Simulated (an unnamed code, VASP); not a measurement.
**One calculation of SrTiO3, two programs**

```
Sr Ti O
1.0
     3.94714    0.00000    0.00000
     0.00000    3.94714    0.00000
     0.00000    0.00000    3.94714
Sr Ti O
1 1 3
Direct
  0.00000 0.00000 0.00000
  0.50000 0.50000 0.50000
  0.50000 0.00000 0.50000
  0.50000 0.50000 0.00000
  0.00000 0.50000 0.50000
```

Alike in both runs: functional PBE; k mesh 6 × 6 × 6; occupations gaussian, width 0.02 eV; no spin polarisation; Hubbard terms Ti d U = 4.0 eV.

The unnamed code relaxed the structure, and its values are those at the end. VASP's run is a single point on that final structure, the one shown.

|  | VASP | unnamed code |
| --- | --- | --- |
| version | VASP 6.6.1 | unnamed code |
| potentials or method | VASP PAW PBE potentials, release 64 (Sr_sv, Ti_sv, O) | scalar-relativistic, plane waves, PAW |
| plane-wave cutoff (eV) | 520 | 420 |
| valence electrons in the cell | 40 | 40 |

|  | VASP | unnamed code | unnamed code less VASP |
| --- | --- | --- | --- |
| gap on the k mesh at the Fermi level (eV) | 2.31 | 2.30 | -0.011 |
| least direct gap on the mesh (eV) | 2.74 | 2.72 | -0.016 |
| pressure (GPa) | 2.7 | 0.0 | -2.69 |

The programs project onto different local orbitals, so the same U acts differently, and such runs can settle in different states.

How long it took:

- unnamed code: 3.4 s of wall time on 8 threads of an Arm Neoverse V1, started by `dft run input.yaml --threads 8 --pin off --max-ram 14336MiB --backend cpu --events-out ev --progress --plain --runs-dir out`.

Each run was timed once on a host shared with other jobs, which can slow it. The unnamed code's time covers its whole relaxation, of 6 steps. The unnamed code was a development build.
